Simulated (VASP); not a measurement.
Write the native input for VASP 6.6.1 that does the following.

| Property | Result |
| --- | --- |
| Task | single point |
| Functional | PBE |
| Potentials or basis | VASP PAW PBE potentials, release 64 (Al, P) |
| Cutoff | 500 eV |
| k mesh | 8 × 8 × 8 |
| Occupations | fermi-dirac, width 0.02 eV |
| Spin | no spin polarisation |
| Dipole correction | no |
| Further INCAR settings | ALGO = Normal; EDIFF = 1e-06; NBANDS = 11 |

The structure of AlP lies in POSCAR:

```
AlP
1.0
   -0.0273925721      2.7392572096      2.7392572096
    2.7392572096     -0.0273925721      2.7392572096
    2.7392572096      2.7392572096     -0.0273925721
Al P
1 1
Direct
   -0.0006988778     -0.0006988778     -0.0006988778
    0.2506988778      0.2506988778      0.2506988778
```

This cell differs from its parent crystal: epitaxial 111 strain +1.0%.

These files were run (other wordings do the same):

INCAR

```
PREC = Accurate
ENCUT = 500
EDIFF = 1E-6
ISMEAR = -1
SIGMA = 0.02
LREAL = False
LASPH = True
NELM = 120
ALGO = Normal
ISIF = 2
LWAVE = False
LCHARG = False
GGA = PE
NBANDS = 11
GGA_COMPAT = False
```

KPOINTS

```
Automatic mesh
0
Gamma
  8 8 8
```

Potentials or basis: VASP PAW PBE potentials, release 64 (Al, P).

Run with:

```console
$ cat potpaw_PBE.64/Al/POTCAR potpaw_PBE.64/P/POTCAR > POTCAR
$ mpirun -np 1 vasp_std > vasp.out
```

It gave:

```json
{"Pressure": "0.0 GPa", "Largest force": "0.007 eV/Å", "Band gap on the k mesh": "1.55 eV (least direct gap 3.00 eV)"}
```

Caveat: the cell differs from its parent crystal (epitaxial 111 strain +1.0%).

Run time: 19 s on 1 thread of Intel(R) Xeon(R) Platinum 8375C CPU @ 2.90GHz (Ice Lake) (shared host), peak memory 0.16 GiB.
